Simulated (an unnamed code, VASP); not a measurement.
One calculation of Bi, two programs

```
CELL_PARAMETERS angstrom
0.00000 2.29960 2.29960
2.29960 0.00000 2.29960
2.29960 2.29960 0.00000
ATOMIC_POSITIONS crystal
Bi 0.00000 0.00000 0.00000
```

Alike in both runs: task relaxation of cell and atoms; functional PBEsol; k mesh 8 × 8 × 8; occupations gaussian, width 0.1 eV; no spin polarisation.

```csv
,VASP,unnamed code
version,VASP 6.6.1,unnamed code
potentials or method,"VASP PAW PBE potentials, release 64 (Bi_d), cutoff 600 eV","scalar-relativistic, plane waves, PAW"
valence electrons in the cell,15,15
```

|  | VASP | unnamed code | unnamed code less VASP |
| --- | --- | --- | --- |
| gap on the k mesh at the Fermi level, each at its own relaxed structure (eV) | none | none | - |
| relaxed volume (Å³/atom) | 30.19 | 30.15 | -0.047 |
| relaxed cell length with the largest relative difference (Å) | 3.495 | 3.493 | -0.0018 |

VASP's potentials were made for PBE, not for PBEsol. A gap of «none» marks a metal or a gap that the smearing closes.

Spin-orbit coupling is off throughout. Noted on VASP's run: the volume moved by over 15 %.

Run times:

- unnamed code: 4 s of wall time on 1 thread of an Arm Neoverse V1, started by `dft run input.yaml --threads 1 --pin off --max-ram 2560MiB --backend cpu --events-out ev --progress --plain --runs-dir out`.

Each run was timed once on a host shared with other jobs, which can slow it. The unnamed code's time covers its whole relaxation, of 5 steps. The unnamed code was a development build. These times show the scale of the cost.
